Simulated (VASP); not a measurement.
The system is SnO2.

```xyz
3
Lattice="1.6171 0.9336 4.8006 -1.6171 0.9336 4.8006 0.0000 -1.8673 4.8006" Properties=species:S:1:pos:R:3 pbc="T T T"
Sn    0.0000    0.0000    7.2009
O     0.0000    0.0000   10.9861
O     0.0000    0.0000    3.4157
```

- Program: VASP 6.6.1
- Task: relaxation of cell and atoms
- Functional: PBE
- Dispersion: D4
- Potentials or basis: VASP PAW PBE potentials, release 64 (Sn_d, O)
- Cutoff: 600 eV
- k mesh: 10 × 10 × 10
- Occupations: fermi-dirac, width 0.05 eV
- Spin: no spin polarisation

At the start: pressure -2.6 GPa; volume 14.50 Å³/atom.

Where does the relaxation end?

Over 26 steps the energy falls by 20.6 meV/atom and the volume is 12.79 Å³/atom (-11.8 %); space group R-3m (No. 166, to 0.1 Å) before and after.

Step by step:
```csv
step,energy change (eV),largest force (eV/Å),pressure (GPa),volume (Å³)
1,0.0000,0.0825,-2.63,43.49
2,-0.0021,0.3627,2.52,42.01
3,-0.0072,0.1540,0.07,42.68
4,-0.0133,0.1752,0.07,42.36
5,-0.0293,0.2405,-0.02,41.42
6,-0.0480,0.3591,0.38,39.48
7,0.0037,0.4631,4.91,35.43
8,-0.0421,0.5068,1.46,38.68
9,-0.0465,0.4252,0.82,38.59
10,-0.0527,0.1859,-0.89,38.33
11,-0.0527,0.1530,-1.15,38.29
12,-0.0552,0.1318,-0.74,38.14
13,-0.0589,0.0677,0.55,37.70
14,-0.0589,0.0591,0.73,37.65
15,-0.0595,0.0019,0.22,37.74
16,-0.0597,0.0486,-0.18,37.81
17,-0.0597,0.0407,-0.08,37.80
18,-0.0600,0.0415,0.01,37.81
19,-0.0605,0.0423,0.33,37.83
20,-0.0601,0.0445,0.97,37.88
21,-0.0606,0.0425,0.48,37.85
22,-0.0609,0.0506,0.33,37.93
23,-0.0613,0.0746,-0.19,38.17
24,-0.0616,0.0421,-0.03,38.22
25,-0.0617,0.0019,0.20,38.28
26,-0.0618,0.0006,-0.04,38.36
```

Final structure:
```
Sn O
1.0
     1.62272    0.93688    4.20578
    -1.62272    0.93688    4.20578
     0.00000   -1.87376    4.20578
Sn O
1 2
Direct
  0.50000 0.50000 0.50000
  0.75519 0.75519 0.75519
  0.24481 0.24481 0.24481
```

Time and hardware: the PBE+D4 cell relaxation behind this (3 atoms in its input) needed 53 min (wall time) on one MPI rank of Intel Xeon Platinum 8175M (Skylake/Cascade Lake). The command was `mpirun -np 1 vasp_std > vasp.out`. The host was shared with other jobs.
